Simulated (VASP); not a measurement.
# NaF: single point with PBE

System: NaF, a slab with vacuum.

```
CELL_PARAMETERS angstrom
3.15752 0.00000 0.00000
1.50335 2.82009 0.00000
0.00000 0.00000 24.17820
ATOMIC_POSITIONS crystal
Na 0.14938 0.03227 0.30547
Na 0.39019 0.35986 0.42365
Na 0.77861 0.67746 0.52926
Na 0.13672 0.90286 0.64900
F 0.76864 0.77093 0.35046
F 0.10443 0.97860 0.45486
F 0.44954 0.33426 0.56796
F 0.79442 0.57351 0.67436
```

```yaml
Program: VASP 6.6.1
Task: single point
Functional: PBE
Potentials_or_basis: VASP PAW PBE potentials, release 64 (Na_pv, F)
Cutoff: 520 eV
k_mesh: 5 × 5 × 1
Occupations: fermi-dirac, width 0.05 eV
Spin: no spin polarisation
```

```json
{"Largest force": "1.887 eV/Å", "Band gap on the k mesh": "0.01 eV (least direct gap 0.05 eV)"}
```

Forces on the atoms (eV/Å):
```
Na  -0.138  0.610  0.006
Na   0.702 -1.005 -1.355
Na   0.119  0.024 -0.197
Na   0.098  0.550 -1.234
F    0.053 -0.702 -0.275
F   -0.590  1.082  1.429
F   -0.181 -0.065  0.390
F   -0.062 -0.495  1.237
```

Levels at points of the mesh, in eV from the valence-band top:
```
           k point  band 25  band 26  band 27  band 28  band 29  band 30  band 31  band 32
(0.00, 0.00, 0.00)    -0.44    -0.34    -0.26    -0.04     0.01     3.21     4.79     5.87
```

Run time: 2.5 min on 1 thread of Intel Xeon 8481C (shared host), peak memory 0.34 GiB.

Caveat: the k points lie up to 0.45 Å⁻¹ apart; the smearing spreads over this small gap; there is no dipole correction, which matters where the two faces differ; semilocal functionals underestimate gaps, and a narrow one can read as zero.
